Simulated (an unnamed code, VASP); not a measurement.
## Two plane-wave programs on SiO2

```
Si O
1.0
     4.29156    0.00000    0.00000
     0.00000    4.29156    0.00000
     0.00000    0.00000    2.72513
Si O
2 4
Direct
  0.50000 0.50000 0.50000
  0.00000 0.00000 0.00000
  0.69301 0.69301 0.00000
  0.19301 0.80699 0.50000
  0.30699 0.30699 0.00000
  0.80699 0.19301 0.50000
```

Alike in both runs: task single point; functional PBE; k mesh 6 × 6 × 10; occupations gaussian, width 0.05 eV; no spin polarisation.

|  | VASP | unnamed code |
| --- | --- | --- |
| version | VASP 6.6.1 | unnamed code |
| potentials or method | VASP PAW PBE potentials, release 64 (Si, O) | scalar-relativistic, plane waves, PAW |
| plane-wave cutoff (eV) | 520 | 520 |
| valence electrons in the cell | 32 | 32 |

The unnamed code gave:

- gap on the k mesh at the Fermi level (eV): 4.39
- least direct gap on the mesh (eV): 4.39
- pressure (GPa): -10.8
- traceless stress, the component that is largest in VASP (GPa): -1.81
- rms of the force components (eV/Å): 0.123

Question: Which values does VASP return?

Answer: gap on the k mesh at the Fermi level (eV): 4.37; least direct gap on the mesh (eV): 4.37; pressure (GPa): -10.6; traceless stress, the component that is largest in VASP (GPa): -1.36; rms of the force components (eV/Å): 0.114.

Atom by atom the forces differ by 0.009 eV/Å (rms over components).

How long it took:

|  | VASP | unnamed code |
| --- | --- | --- |
| wall time | not given | 4.8 s |
| run on | 1 core | 2 threads |
| processor | AMD EPYC 9R45 (Zen 5) | Arm Neoverse N1 |
| launch command | `mpirun -np 1 vasp_std > vasp.out` | `dft run input.yaml --threads 2 --pin off --max-ram 4096MiB --backend cpu --events-out ev --progress --plain --runs-dir out` |

Each run was timed once on a shared host, so it is rough. A time includes anything else that the run computed. The unnamed code was a development build.
